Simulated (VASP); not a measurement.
# In2SbAs (I-42d) in VASP: a series of runs

Runs on In2SbAs. Level: PBE. Tasks: single point.

Everything below comes from runs of VASP 6.6.1. Logs are shortened: lines on timing, memory, paths and dates and some standing lists are left out, and cuts for length are marked.

## 1. The cell of the first run

Symmetry: I-42d, No. 122, tetragonal system. Conventional cell: a = 6.338 Å, b = 6.338 Å, c = 12.630 Å, α = 90.00°, β = 90.00°, γ = 90.00°. As (site symmetry -4) has 4 In at 2.66 Å within 3.5 Å. Within 3.5 Å of In (site symmetry 2) lie 2 As at 2.66 Å and 2 Sb at 2.83 Å. Within 3.7 Å of Sb (site symmetry -4) lie 4 In at 2.83 Å.

## 2. Single point, PBE

INCAR reads:

```
PREC     = Accurate       # precision mode
ENCUT    = 500            # plane-wave cutoff, eV
EDIFF    = 1E-6           # SCF threshold, eV
ISMEAR   = -1             # smearing method
SIGMA    = 0.02           # smearing width, eV
LREAL    = F              # projectors in reciprocal space
LASPH    = T              # aspherical terms in the spheres
NELM     = 120            # most SCF steps
ALGO     = Normal         # electronic algorithm
ISIF     = 2              # what is computed and relaxed
LWAVE    = F              # write WAVECAR
LCHARG   = F              # write CHGCAR
GGA      = PE             # functional
NBANDS   = 46             # bands
GGA_COMPAT= F
```

KPOINTS reads:

```
regular mesh
0
Gamma
  6 6 6
```

POSCAR reads:

```
In2SbAs
1.0
   -3.1690439222      3.1690439222      6.3152305214
    3.1690439222     -3.1690439222      6.3152305214
    3.1690439222      3.1690439222     -6.3152305214
As In Sb
2 4 2
Direct
    0.0000000000      0.0000000000      0.0000000000
    0.2500000000      0.7500000000      0.5000000000
    0.6250000000      0.6476029922      0.5226029922
    0.8976029922      0.3750000000      0.0226029922
    0.1250000000      0.1023970078      0.4773970078
    0.3523970078      0.8750000000     -0.0226029922
    0.5000000000      0.5000000000      0.0000000000
    0.7500000000      0.2500000000      0.5000000000
```

Potentials or basis: VASP PAW PBE potentials, release 64 (As, In_d, Sb).

Launch:

```sh
$ cat potpaw_PBE.64/As/POTCAR potpaw_PBE.64/In_d/POTCAR potpaw_PBE.64/Sb/POTCAR > POTCAR
$ mpirun -np 1 vasp_std > vasp.out
```

OUTCAR:

```text
PREC = Accurate
   ENCUT = 500
   EDIFF = 1E-6
   ISMEAR = -1
   LREAL = F
   LASPH = T
   NELM = 120
   ISIF = 2
   GGA = PE

 ion  position               nearest neighbor table
   1  0.000  0.000  0.000-   3 2.66   4 2.66   5 2.66   6 2.66
   2  0.250  0.750  0.500-   3 2.66   4 2.66   5 2.66   6 2.66
   3  0.625  0.648  0.523-   1 2.66   2 2.66   8 2.83   7 2.83
   4  0.898  0.375  0.023-   1 2.66   2 2.66   7 2.83   8 2.83
   5  0.125  0.102  0.477-   1 2.66   2 2.66   7 2.83   8 2.83
   6  0.352  0.875  0.977-   1 2.66   2 2.66   8 2.83   7 2.83
   7  0.500  0.500  0.000-   3 2.83   4 2.83   6 2.83   5 2.83
   8  0.750  0.250  0.500-   4 2.83   3 2.83   5 2.83   6 2.83

  LATTYP: Found a body centered tetragonal cell.
 ALAT       =     6.3380878444
 C/A-ratio  =     1.9927873127

  Lattice vectors:

 A1 = (  -3.1690439222,   3.1690439222,   6.3152305214)
 A2 = (   3.1690439222,  -3.1690439222,   6.3152305214)
 A3 = (   3.1690439222,   3.1690439222,  -6.3152305214)

Analysis of symmetry for initial positions (statically):
=====================================================================
 Subroutine PRICEL returns:
 Original cell was already a primitive cell.

 Routine SETGRP: Setting up the symmetry group for a
 body centered tetragonal supercell.

 Subroutine GETGRP returns: Found  8 space group operations
 (whereof  4 operations were pure point group operations)
 out of a pool of 16 trial point group operations.

The static configuration has the point symmetry S_4 .
 The point group associated with its full space group is D_2d.

Analysis of symmetry for dynamics (positions and initial velocities):
=====================================================================
 Subroutine PRICEL returns:
 Original cell was already a primitive cell.

 Routine SETGRP: Setting up the symmetry group for a
 body centered tetragonal supercell.

 Subroutine GETGRP returns: Found  8 space group operations
 (whereof  4 operations were pure point group operations)
 out of a pool of 16 trial point group operations.

The dynamic configuration has the point symmetry S_4 .
 The point group associated with its full space group is D_2d.

 Subroutine INISYM returns: Found  8 space group operations
 (whereof  4 operations are pure point group operations),
 and found     1 'primitive' translations

----------------------------------------------------------------------------------------

[... 108 lines left out ...]
   IBRION =     -1    ionic relax: 0-MD 1-quasi-New 2-CG
   NFREE  =      0    steps in history (QN), initial steepest desc. (CG)
   ISIF   =      2    stress and relaxation
   ISYM   =      2    0-nonsym 1-usesym 2-fastsym
   POTIM  = 0.5000    time-step for ionic-motion
   TEBEG  =    0.0;   TEEND  =   0.0 temperature during run
   PSTRESS=    0.0 pullay stress
   NELECT =      72.0000    total number of electrons
   NUPDOWN=      -1.0000    fix difference up-down
   EMIN   =  10.00;   EMAX   =-10.00  energy-range for DOS
   EFERMI =   0.00;   METHOD = LEGACY
   ISMEAR =    -1;   SIGMA  =   0.02  broadening in eV -4-tet -1-fermi 0-gaus
   EFERMI_NEDOS =   21; number of points for ismear=-14 and -15
   IALGO  =     38    algorithm
   IMIX   =      4    mixing-type and parameters
     AMIX     =   0.40;   BMIX     =  1.00
     AMIX_MAG =   1.60;   BMIX_MAG =  1.00
  volume/ion in A,a.u.               =      31.71       214.00
  Fermi-wavevector in a.u.,A,eV,Ry     =   1.075847  2.033056 15.748013  1.157446
  Thomas-Fermi vector in A             =   2.211715
   LORBIT       =      0    0 simple, 1 ext, 2 COOP (PROOUT), +10 PAW based schemes
   GGA     = PE    functional components
   LHFCALC =     F    Hartree Fock is set to
   AEXX    =    0.0000 exact exchange contribution
   IVDW    =     0    specifies the selected vdW correction
   LEPSILON=     F    determine dielectric tensor
   LRPA    =     F    only Hartree local field effects (RPA)
 non-spin polarized calculation
  energy-cutoff  :      500.00
  volume of cell :      253.69
 maximum number of plane-waves:      6469
   NGX = 29   NGY = 29   NGZ = 29

 number of electron      72.0000008 magnetization

 Free energy of the ion-electron system (eV)
  ---------------------------------------------------
  ext. energy  EPLUGINS =         0.00000000
  ---------------------------------------------------
  free energy    TOTEN  =       -29.21539170 eV

  energy without entropy =      -29.21507353  energy(sigma->0) =      -29.21523261

 E-fermi :   4.5482     XC(G=0):  -8.7569

 val. band max:        4.5181944709   @ k =   0.0000   0.0000   0.0000
 cond. band min:       4.5580489130   @ k =   0.0000   0.0000   0.0000
 fundamental gap:      0.0398544422
 Fermi energy:         4.5481626895

 k-point     1 :       0.0000    0.0000    0.0000
  band No.  band energies     occupation
      1     -10.0456      2.00000
      2     -10.0159      2.00000
      3      -9.9777      2.00000
      4      -9.9094      2.00000
      5      -9.9084      2.00000
      6      -9.9084      2.00000
[... 1165 lines left out ...]
     45       8.4654      0.00000
     46       8.9193      0.00000

 [... further k-points ...]

------------------------ aborting loop because EDIFF is reached ----------------------------------------

  FORCE on cell =-STRESS in cart. coord.  units (eV):
  Direction    XX          YY          ZZ          XY          YZ          ZX
  --------------------------------------------------------------------------------------
  -------------------------------------------------------------------------------------
  Total        2.6908222      2.6908222      2.6698248      0.0000000      0.0000000      0.0000000
  in kB       16.9937751     16.9937751     16.8611667      0.0000000      0.0000000      0.0000000
  external PRESSURE =      16.9495723 kB  Pullay stress =       0.0000000 kB

 VOLUME and BASIS-vectors are now :
 -----------------------------------------------------------------------------
  energy-cutoff  :      500.00
  volume of cell :      253.69
      direct lattice vectors                 reciprocal lattice vectors
    -3.169043922  3.169043922  6.315230521     0.000000000  0.157776292  0.079173674
     3.169043922 -3.169043922  6.315230521     0.157776292  0.000000000  0.079173674
     3.169043922  3.169043922 -6.315230521     0.157776292  0.157776292  0.000000000

 POSITION                                       TOTAL-FORCE (eV/Angst)
 -----------------------------------------------------------------------------------
      0.00000      0.00000      0.00000        -0.000000     -0.000000     -0.000000
      3.16904      0.00000      3.15762        -0.000000     -0.000000      0.000000
      1.72778      1.58452      4.73642        -0.012843     -0.000000      0.000000
     -1.58452      1.72778      7.89404        -0.000000     -0.012843      0.000000
      1.44126      1.58452     -1.57881         0.012843     -0.000000      0.000000
      4.75357      1.44126      1.57881        -0.000000      0.012843      0.000000
      0.00000      0.00000      6.31523        -0.000000     -0.000000      0.000000
      0.00000      3.16904      3.15762        -0.000000     -0.000000     -0.000000
 -----------------------------------------------------------------------------------
    total drift:                                0.000001      0.000001      0.000001

  FREE ENERGIE OF THE ION-ELECTRON SYSTEM (eV)
  ---------------------------------------------------
  free  energy   TOTEN  =       -29.2153916962 eV

  energy  without entropy=      -29.2150735304  energy(sigma->0) =      -29.21523261
```

OSZICAR:

```text
N       E                     dE             d eps       ncg     rms          rms(c)
DAV:   1     0.662873487310E+03    0.66287E+03   -0.30686E+04  2760   0.161E+03
DAV:   2     0.531372928547E+02   -0.60974E+03   -0.59506E+03  2782   0.423E+02
DAV:   3    -0.254948320083E+02   -0.78632E+02   -0.77025E+02  3228   0.171E+02
DAV:   4    -0.297922789076E+02   -0.42974E+01   -0.42775E+01  3378   0.407E+01
DAV:   5    -0.299620450510E+02   -0.16977E+00   -0.16973E+00  3668   0.797E+00    0.874E+00
DAV:   6    -0.292561332588E+02    0.70591E+00   -0.13249E+00  3774   0.106E+01    0.492E+00
DAV:   7    -0.292149954614E+02    0.41138E-01   -0.77599E-01  4076   0.414E+00    0.130E+00
DAV:   8    -0.292118898799E+02    0.31056E-02   -0.83853E-02  3938   0.239E+00    0.610E-01
DAV:   9    -0.292138760533E+02   -0.19862E-02   -0.11543E-02  3512   0.727E-01    0.341E-01
DAV:  10    -0.292150278973E+02   -0.11518E-02   -0.20679E-03  3676   0.188E-01    0.175E-01
DAV:  11    -0.292153839277E+02   -0.35603E-03   -0.56534E-04  3100   0.140E-01    0.263E-02
DAV:  12    -0.292153784348E+02    0.54930E-05   -0.73208E-05  4030   0.670E-02    0.436E-02
DAV:  13    -0.292153888519E+02   -0.10417E-04   -0.20657E-05  2722   0.172E-02    0.102E-02
DAV:  14    -0.292153915485E+02   -0.26966E-05   -0.30750E-06  2496   0.157E-02    0.394E-03
DAV:  15    -0.292153916962E+02   -0.14765E-06   -0.10766E-06  2112   0.608E-03
   1 F= -.29215392E+02 E0= -.29215233E+02  d E =-.318166E-03
```

stdout:

```text
POSCAR found type information on POSCAR AsInSb
 POSCAR found :  3 types and       8 ions
 scaLAPACK will be used
 LDA part: xc-table for (Slater+PW92), standard interpolation
 POSCAR, INCAR and KPOINTS ok, starting setup
 FFT: planning ... GRIDC
 FFT: planning ... GRID_SOFT
 FFT: planning ... GRID
 WAVECAR not read
 entering main loop
```

Run time: 10 min. Hardware: 1 thread of Oxide Virtual Turin-like, shared host; peak memory 0.58 GiB.

What came out:

| Quantity | Value |
| --- | --- |
| Free energy | -29.2154 eV |
| Pressure | 1.7 GPa |
| Largest force | 0.013 eV/Å |
| Band gap on the k mesh | 0.04 eV |

Forces on the atoms (eV/Å):
```
As   0.000  0.000  0.000
As   0.000  0.000  0.000
In  -0.013  0.000  0.000
In   0.000 -0.013  0.000
In   0.013  0.000  0.000
In   0.000  0.013  0.000
Sb   0.000  0.000  0.000
Sb   0.000  0.000  0.000
```

Levels at points of the mesh, in eV from the valence-band top:
| k point | band 33 | band 34 | band 35 | band 36 | band 37 | band 38 | band 39 | band 40 |
| --- | --- | --- | --- | --- | --- | --- | --- | --- |
| (0.00, 0.00, 0.00) | -2.12 | -0.39 | 0.00 | 0.00 | 0.04 | 1.48 | 1.64 | 3.40 |
| (0.50, 0.00, 0.00) | -1.87 | -1.67 | -1.20 | -0.81 | 2.35 | 2.47 | 2.63 | 2.72 |
| (0.50, 0.50, 0.00) | -0.93 | -0.93 | -0.76 | -0.76 | 0.65 | 0.65 | 2.26 | 2.26 |
| (0.50, 0.50, 0.50) | -1.36 | -1.36 | -1.26 | -1.26 | 1.46 | 1.46 | 1.69 | 1.69 |

Caveat: semilocal functionals underestimate gaps, and a narrow one can read as zero; spin-orbit coupling is left out, which moves the levels of the heavy elements.

## 3. Single point, PBE

This run uses another cell than the first one, of 32.90 Å³/atom.

INCAR reads:

```
SYSTEM = In2SbAs
PREC = Accurate
ENCUT = 500
EDIFF = 1E-6
ISMEAR = -1
SIGMA = 0.02
LREAL = .False.
LASPH = .True.
NELM = 120
ALGO = Normal
ISIF = 2
LWAVE = .False.
LCHARG = .False.
GGA = PE
NBANDS = 46
GGA_COMPAT = .False.
```

KPOINTS reads:

```
Automatic mesh
0
Gamma
  6 6 6
  0 0 0
```

POSCAR reads:

```
In2SbAs
1.0
   -3.2083224753      3.2083224753      6.3921078973
    3.2083224753     -3.2083224753      6.3921078973
    3.2083224753      3.2083224753     -6.3921078973
As In Sb
2 4 2
Direct
    0.0000000000      0.0000000000      0.0000000000
    0.2500000000      0.7500000000      0.5000000000
    0.6250000000      0.6472307505      0.5222307505
    0.8972307505      0.3750000000      0.0222307505
    0.1250000000      0.1027692495      0.4777692495
    0.3527692495      0.8750000000     -0.0222307505
    0.5000000000      0.5000000000      0.0000000000
    0.7500000000      0.2500000000      0.5000000000
```

Potentials or basis: VASP PAW PBE potentials, release 64 (As, In_d, Sb).

Launch:

```sh
$ cat potpaw_PBE.64/As/POTCAR potpaw_PBE.64/In_d/POTCAR potpaw_PBE.64/Sb/POTCAR > POTCAR
$ mpirun -np 1 vasp_std > vasp.out
```

It took 13 min on 1 thread of Oxide Virtual Turin-like, shared host; peak memory 0.61 GiB.

It converged, with:

* Free energy: -29.2653 eV
* Pressure: 0.0 GPa
* Largest force: 0.006 eV/Å
* Band gap on the k mesh: 0.04 eV

Forces in eV/Å, atoms in the order of the input:
```
As   0.000  0.000  0.000
As   0.000  0.000  0.000
In  -0.006  0.000  0.000
In   0.000 -0.006  0.000
In   0.006  0.000  0.000
In   0.000  0.006  0.000
Sb   0.000  0.000  0.000
Sb   0.000  0.000  0.000
```

Levels at points of the mesh, in eV from the valence-band top:
| k point | band 34 | band 35 | band 36 | band 37 | band 38 | band 39 |
| --- | --- | --- | --- | --- | --- | --- |
| (0.00, 0.00, 0.00) | -0.58 | 0.00 | 0.00 | 0.04 | 1.54 | 1.64 |
| (0.50, 0.00, 0.00) | -1.57 | -1.13 | -0.77 | 2.23 | 2.35 | 2.56 |
| (0.50, 0.50, 0.00) | -0.89 | -0.72 | -0.72 | 0.59 | 0.59 | 2.17 |
| (0.50, 0.50, 0.50) | -1.28 | -1.19 | -1.19 | 1.51 | 1.51 | 1.69 |

Caveat: semilocal functionals underestimate gaps, and a narrow one can read as zero; spin-orbit coupling is left out, which moves the levels of the heavy elements.
